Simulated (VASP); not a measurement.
The system is Ir3Rh.

```
Rh Ir
1.0
     3.84000    0.00000    0.00000
     0.00000    3.84000    0.00000
     0.00000    0.00000    3.84000
Rh Ir
1 3
Direct
  0.00000 0.00000 0.00000
  0.00000 0.50000 0.50000
  0.50000 0.00000 0.50000
  0.50000 0.50000 0.00000
```

```yaml
Program: VASP 6.6.1
Task: relaxation of cell and atoms
Functional: LDA
Potentials_or_basis: VASP PAW LDA potentials, release 64 (Rh_pv, Ir)
Cutoff: 500 eV
k_mesh: 5 × 5 × 5
Occupations: fermi-dirac, width 0.1 eV
Spin: no spin polarisation
```

At the start: pressure -10.0 GPa; volume 14.16 Å³/atom.

How do energy, volume and symmetry change on relaxing?

Over 4 steps the energy falls by 12.5 meV/atom and the volume is 13.77 Å³/atom (-2.7 %); space group Pm-3m (No. 221, to 0.1 Å) before and after.

Step by step:
```csv
step,energy change (eV),largest force (eV/Å),pressure (GPa),volume (Å³)
1,0.0000,0.0000,-9.97,56.62
2,0.7106,0.0000,50.44,49.71
3,-0.0501,0.0000,-0.49,55.13
4,-0.0502,0.0000,-0.08,55.07
```

Final structure:
```xyz
4
Lattice="3.8045 0.0000 0.0000 0.0000 3.8045 0.0000 0.0000 0.0000 3.8045" Properties=species:S:1:pos:R:3 pbc="T T T"
Rh    0.0000    0.0000    0.0000
Ir    0.0000    1.9022    1.9022
Ir    1.9022    0.0000    1.9022
Ir    1.9022    1.9022    0.0000
```

Cost: the LDA cell relaxation behind this (4 atoms in its input) needed 47 s on one MPI rank of Intel Xeon 8481C. The command was `mpirun -np 1 vasp_std > vasp.out`. The host was shared with other jobs.
